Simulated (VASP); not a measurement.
Input of a VASP 6.6.1 run:

File INCAR:

```
SYSTEM = KBr
ALGO = Normal
EDIFF = 1E-6
ENCUT = 520
GGA = PS
ISIF = 2
ISMEAR = 0
LASPH = .TRUE.
LCHARG = .FALSE.
LREAL = .FALSE.
LWAVE = .FALSE.
NBANDS = 24
NELM = 60
PREC = Accurate
SIGMA = 0.02
```

The input KPOINTS:

```
k-points
0
G
  6 6 3
  0 0 0
```

POSCAR

```
KBr
1.0
    4.5032901933      0.0000000000      0.0000000000
   -2.2516450966      3.8999637080      0.0000000000
    0.0000000000      0.0000000000      8.0377445972
K Br
2 2
Direct
    0.0000000000      0.0000000000      0.0000000000
    0.3333333333      0.6666666667      0.5000000000
    0.6666666667      0.3333333333      0.2500000000
    0.6666666667      0.3333333333      0.7500000000
```

Potentials or basis: VASP PAW PBE potentials, release 64 (K_sv, Br).

The run is started by

```bash
$ cat potpaw_PBE.64/K_sv/POTCAR potpaw_PBE.64/Br/POTCAR > POTCAR
$ mpirun -np 1 vasp_std > vasp.out
```

(1) What does it give for the pressure?

(2) Predict the band gap on the k mesh.

Answers

(1) 0.0 GPa.

(2) 4.00 eV.

Caveat: the PAW data sets were made with another functional, which shifts forces and pressure a little.

Cost: the PBEsol single point behind this (4 atoms in its input) needed 39 s on one MPI rank of AMD EPYC 9R45 (Zen 5). The host was shared, so the time is rough.
